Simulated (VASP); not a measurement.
Here is a VASP 6.6.1 calculation.

INCAR

```
  ALGO = Normal
  EDIFF = 1E-7
  ENCUT = 520
  GGA = RP
  ISIF = 2
  ISMEAR = -1
  LASPH = True
  LCHARG = True
  LELF = True
  LREAL = False
  LVHAR = True
  LWAVE = False
  NBANDS = 28
  NELM = 100
  PREC = Accurate
  SIGMA = 0.1
```

The input KPOINTS:

```
k-points
0
Gamma
  4 4 4
```

Contents of POSCAR:

```
CsBa3
1.0
    6.6043710000      0.0000000000      0.0000000000
    0.0000000000      6.6043710000      0.0000000000
    0.0000000000      0.0000000000      6.6043710000
Cs Ba
1 3
Direct
    0.0000000000      0.0000000000      0.0000000000
    0.0000000000      0.5000000000      0.5000000000
    0.5000000000      0.0000000000      0.5000000000
    0.5000000000      0.5000000000      0.0000000000
```

Potentials or basis: VASP PAW PBE potentials, release 64 (Cs_sv, Ba_sv).

Command:

```console
$ cat potpaw_PBE.64/Cs_sv/POTCAR potpaw_PBE.64/Ba_sv/POTCAR > POTCAR
$ mpirun -np 1 vasp_std > vasp.out
```

(1) Estimate the pressure.

(2) What does it give for the band gap on the k mesh?

## Answers

(1) 0.6 GPa.

(2) zero (an odd number of electrons rules out a gap without spin polarisation).

Caveat: the PAW data sets were made with another functional, which shifts forces and pressure a little; spin-orbit coupling is left out, which moves the levels of the heavy elements.

Time and hardware: the RPBE single point behind this (4 atoms in its input) needed 85 s of wall time on one MPI rank of Intel Xeon Platinum 8375C (Ice Lake). The host was shared with other jobs, which can slow a run.
